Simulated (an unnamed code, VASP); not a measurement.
# AlSi16 in VASP and in the unnamed code

```
Si Al
1.0
     0.00000    5.43000    5.43000
     5.43000    0.00000    5.43000
     5.43000    5.43000    0.00000
Si Al
16 1
Cartesian
  0.0000 0.0000 0.0000
  1.3575 1.3575 1.3575
  2.7150 2.7150 0.0000
  4.0725 4.0725 1.3575
  2.7150 0.0000 2.7150
  4.0725 1.3575 4.0725
  5.4300 2.7150 2.7150
  6.7875 4.0725 4.0725
  0.0000 2.7150 2.7150
  1.3575 4.0725 4.0725
  2.7150 5.4300 2.7150
  4.0725 6.7875 4.0725
  2.7150 2.7150 5.4300
  4.0725 4.0725 6.7875
  5.4300 5.4300 5.4300
  6.7875 6.7875 6.7875
  9.4190 9.5022 9.4961
```

Alike in both runs: task relaxation of the atoms; functional PBEsol; k mesh 2 × 2 × 2; occupations fermi-dirac, width 0.02 eV; collinear spin.

|  | VASP | unnamed code |
| --- | --- | --- |
| version | VASP 6.6.1 | unnamed code |
| potentials or method | VASP PAW PBE potentials, release 64 (Si, Al) | scalar-relativistic, plane waves, PAW |
| plane-wave cutoff (eV) | 520 | 420 |
| valence electrons in the cell | 67 | 67 |

```tsv
	VASP	unnamed code	unnamed code less VASP
net moment per atom (μB)	0.00	0.00	0.000
```

VASP's potentials were made for PBE, not for PBEsol, and the unnamed code warns of the same on its side. The unnamed code's warnings: seeded moment not kept.

The k mesh is coarse, so the values compare programs but aren't converged.

Run times:

|  | VASP | unnamed code |
| --- | --- | --- |
| wall time | not given | 28 s |
| run on | 4 cores (one MPI rank each) | 1 thread |
| processor | Intel Xeon Platinum 8488C (Sapphire Rapids) | Intel Xeon 6975P-C (Granite Rapids) |
| launch command | `mpirun -np 4 vasp_std > vasp.out` | `dft run input.yaml --threads 1 --pin off --max-ram 3072MiB --backend cpu --events-out ev --progress --plain --runs-dir out` |

Each time is that of a single run on a shared host, so it is rough. The unnamed code's time covers its whole relaxation, of 4 steps. The unnamed code was a development build. These times show the scale of the cost.
